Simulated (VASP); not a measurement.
Wanted: the native input for a VASP 6.6.1 run.

```
Task                   : single point
Functional             : PBE
Potentials or basis    : VASP PAW PBE potentials, release 64 (Co, O)
Cutoff                 : 600 eV
k mesh                 : 16 × 16 × 16
Occupations            : fermi-dirac, width 0.05 eV
Spin                   : collinear spin, ferromagnetic start
Starting moments       : [2.0, 0.0] μB
Dipole correction      : no
Further INCAR settings : ALGO = Normal; EDIFF = 1e-06; NBANDS = 18
```

The structure of CoO lies in POSCAR:

```
CoO
1.0
    0.0000000000      2.0888700000      2.1315000000
    2.0888700000      0.0000000000      2.1315000000
    2.0888700000      2.0888700000      0.0000000000
Co O
1 1
Direct
    0.0000000000      0.0000000000      0.0000000000
    0.5000000000      0.5000000000      0.5000000000
```

This cell differs from its parent crystal: equal xx and yy strain of -2 %.

These files were run (other wordings do the same):

INCAR

```
SYSTEM = CoO
PREC = Accurate
ENCUT = 600
EDIFF = 1E-6
ISMEAR = -1
SIGMA = 0.05
LREAL = .False.
LASPH = .True.
NELM = 200
ALGO = Normal
ISIF = 2
LWAVE = .False.
LCHARG = .True.
ISPIN = 2
MAGMOM = 2 0
LORBIT = 11
LMAXMIX = 4
GGA = PE
LELF = .True.
LVHAR = .True.
NBANDS = 18
GGA_COMPAT = .False.
```

KPOINTS

```
Automatic mesh
0
Gamma
  16 16 16
  0 0 0
```

Potentials or basis: VASP PAW PBE potentials, release 64 (Co, O).

Command:

```sh
$ cat potpaw_PBE.64/Co/POTCAR potpaw_PBE.64/O/POTCAR > POTCAR
$ mpirun -np 1 vasp_std > vasp.out
```

Results of the run:

* Pressure: 4.0 GPa
* Net moment: 2.76 μB per cell
* Site moments: Co +2.45; O +0.26 μB
* Valence electrons inside the program's atomic spheres: Co 7.87; O 4.99

Caveat: the cell differs from its parent crystal (equal xx and yy strain of -2 %); the cell stands under pressure; a cell with one magnetic atom can't hold antiferromagnetic order, which such compounds often take.

Run time: 4.3 min on 1 thread of Oxide Virtual Turin-like Processor (shared host), peak memory 0.29 GiB.
